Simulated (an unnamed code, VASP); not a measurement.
# Sr3Hf4O11: VASP beside the unnamed code

```xyz
18
Lattice="4.1063 0.0000 0.0000 0.0000 4.1063 0.0000 0.0000 0.0000 26.3190" Properties=species:S:1:pos:R:3 pbc="T T T"
Hf    2.0532    2.0532    7.1176
Hf    2.0532    2.0532   11.1263
Hf    2.0532    2.0532   15.1928
Hf    2.0532    2.0532   19.2014
O     0.0000    2.0532    7.1044
O     2.0532    0.0000    7.1044
O     2.0532    2.0532    9.0496
O     0.0000    2.0532   11.1175
O     2.0532    0.0000   11.1175
O     2.0532    2.0532   13.1595
O     0.0000    2.0532   15.2016
O     2.0532    0.0000   15.2016
O     2.0532    2.0532   17.2695
O     0.0000    2.0532   19.2147
O     2.0532    0.0000   19.2147
Sr    0.0000    0.0000    8.9138
Sr    0.0000    0.0000   13.1595
Sr    0.0000    0.0000   17.4052
```

Alike in both runs: functional PBEsol; k mesh 6 × 6 × 1; occupations gaussian, width 0.03 eV; no spin polarisation.

The unnamed code relaxed the structure, and its values are those at the end. VASP's run is a single point on that final structure, the one shown.

|  | VASP | unnamed code |
| --- | --- | --- |
| version | VASP 6.6.1 | unnamed code |
| potentials or method | VASP PAW PBE potentials, release 64 (Hf_pv, O, Sr_sv) | scalar-relativistic, plane waves, PAW |
| plane-wave cutoff (eV) | 520 | 420 |
| valence electrons in the cell | 136 | 200 |

The unnamed code gave:

| Property | Result |
| --- | --- |
| gap on the k mesh at the Fermi level (eV) | 3.38 |
| least direct gap on the mesh (eV) | 3.81 |
| rms of the force components (eV/Å) | 0.002 |

Question: Estimate VASP's values.

Answer: gap on the k mesh at the Fermi level (eV): 3.34; least direct gap on the mesh (eV): 3.86; rms of the force components (eV/Å): 0.028.

VASP's potentials were made for PBE, not for PBEsol, and the unnamed code warns of the same on its side. With one functional, cell and mesh, what is left measures potentials, basis and numerics. VASP's potentials hold 136 valence electrons a cell and the unnamed code's 200, so a difference there can come from the potentials and not from the codes. The unnamed code's warnings: xc potential rough in thin density.

Neither program's run includes spin-orbit coupling.

How long it took:

|  | VASP | unnamed code |
| --- | --- | --- |
| wall time | not given | 15 s |
| run on | 1 core | 4 threads |
| processor | virtual AMD Turin | AMD EPYC 9R45 (Zen 5) |
| launch command | `mpirun -np 1 vasp_std > vasp.out` | `dft run input.yaml --threads 4 --pin off --max-ram 10240MiB --backend cpu --events-out ev --progress --plain --runs-dir out` |

Each run was timed once on a shared host, so it is rough. The unnamed code's time covers its whole relaxation, of 3 steps. The unnamed code was a development build.
